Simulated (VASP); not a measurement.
Write the native input for VASP 6.6.1 that does the following.

- Task: single point
- Functional: PBE
- Potentials or basis: VASP PAW PBE potentials, release 64 (Te, Mo_sv, Pt)
- Cutoff: 500 eV
- k mesh: 3 × 3 × 4
- Occupations: gaussian, width 0.2 eV
- Spin: no spin polarisation
- Dipole correction: no
- Further INCAR settings: ALGO = Normal; EDIFF = 1e-06; NBANDS = 33

The structure of Te2Mo2Pt lies in POSCAR:

```
Te2Mo2Pt
1.0
    5.1429273872      0.0000000000      0.0000000000
    0.0000000000      5.1429273872      0.0000000000
    0.0000000000      0.0000000000      5.1175112126
Te Mo Pt
2 2 1
Direct
    0.0000000000      0.5000000000      0.0000000000
    0.5000000000      0.0000000000      0.0000000000
    0.0000000000      0.5000000000      0.5000000000
    0.5000000000      0.0000000000      0.5000000000
    0.0000000000      0.0000000000      0.0000000000
```

The cell was generated, and may not be a known phase.

The input as run:

INCAR

```
  ALGO = Normal
  EDIFF = 1E-6
  ENCUT = 500
  GGA = PE
  GGA_COMPAT = False
  ISIF = 2
  ISMEAR = 0
  LASPH = True
  LCHARG = False
  LREAL = False
  LWAVE = False
  NBANDS = 33
  NELM = 120
  PREC = Accurate
  SIGMA = 0.2
```

KPOINTS

```
k-points
0
Gamma
  3 3 4
```

Potentials or basis: VASP PAW PBE potentials, release 64 (Te, Mo_sv, Pt).

Run with:

```console
$ cat potpaw_PBE.64/Te/POTCAR potpaw_PBE.64/Mo_sv/POTCAR potpaw_PBE.64/Pt/POTCAR > POTCAR
$ mpirun -np 1 vasp_std > vasp.out
```

Results of the run:

- Pressure: 0.0 GPa
- Band gap on the k mesh: zero (bands 25 and 26 overlap by 0.88 eV)

Caveat: the k points lie up to 0.41 Å⁻¹ apart, too coarse for converged energies and pressures of a metal; spin-orbit coupling is left out, which moves the levels of the heavy elements.

It took 38 s on 1 thread of Intel(R) Xeon(R) Processor (Emerald Rapids), on a shared host, peak memory 0.25 GiB.
